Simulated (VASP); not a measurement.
Input of a VASP 6.6.1 run:

The input INCAR:

```
PREC = Accurate
ENCUT = 520
EDIFF = 1E-6
ISMEAR = -1
SIGMA = 0.05
LREAL = False
LASPH = True
NELM = 150
ALGO = Normal
ISIF = 2
LWAVE = False
LCHARG = False
ISPIN = 2
MAGMOM = 5 -5
LORBIT = 11
LMAXMIX = 6
GGA = PS
NBANDS = 27
```

Contents of KPOINTS:

```
regular mesh
0
Gamma
  7 7 4
```

POSCAR

```
Sm
1.0
    3.6440000000      0.0000000000      0.0000000000
   -1.8220000000      3.1557965714      0.0000000000
    0.0000000000      0.0000000000      5.8760000000
Sm
2
Direct
    0.6666666667      0.3333333333      0.7500000000
    0.3333333333      0.6666666667      0.2500000000
```

Potentials or basis: VASP PAW PBE potentials, release 64 (Sm).

Launch:

```console
$ cat potpaw_PBE.64/Sm/POTCAR > POTCAR
$ mpirun -np 1 vasp_std > vasp.out
```

Q: Estimate the net moment.

A: 0.00 μB per cell.

Q: Estimate the site moments.

A: Sm +5.56, -5.56 μB.

Q: Estimate the band gap on the k mesh.

A: Zero (filled and empty bands overlap).

Stress tensor (GPa, compression positive):
```
-0.66  0.00  0.00
 0.00 -0.66  0.00
 0.00  0.00  1.81
```

Caveat: the magnetic or orbital state may not be the lowest; the antiferromagnetic order is the one typed at the start, and another may lie lower; the PAW data sets were made with another functional, which shifts forces and pressure a little; spin-orbit coupling is left out, which moves the levels of the heavy elements; semilocal functionals describe open f shells poorly, which spoils levels, moments and volumes. The state reached can hang on the start; a lower one may exist.

Time and hardware: the PBEsol single point behind this (2 atoms in its input) took 2.5 min of wall time on one MPI rank of AMD EPYC 9R45 (Zen 5). The host was shared with other jobs, which can slow a run.
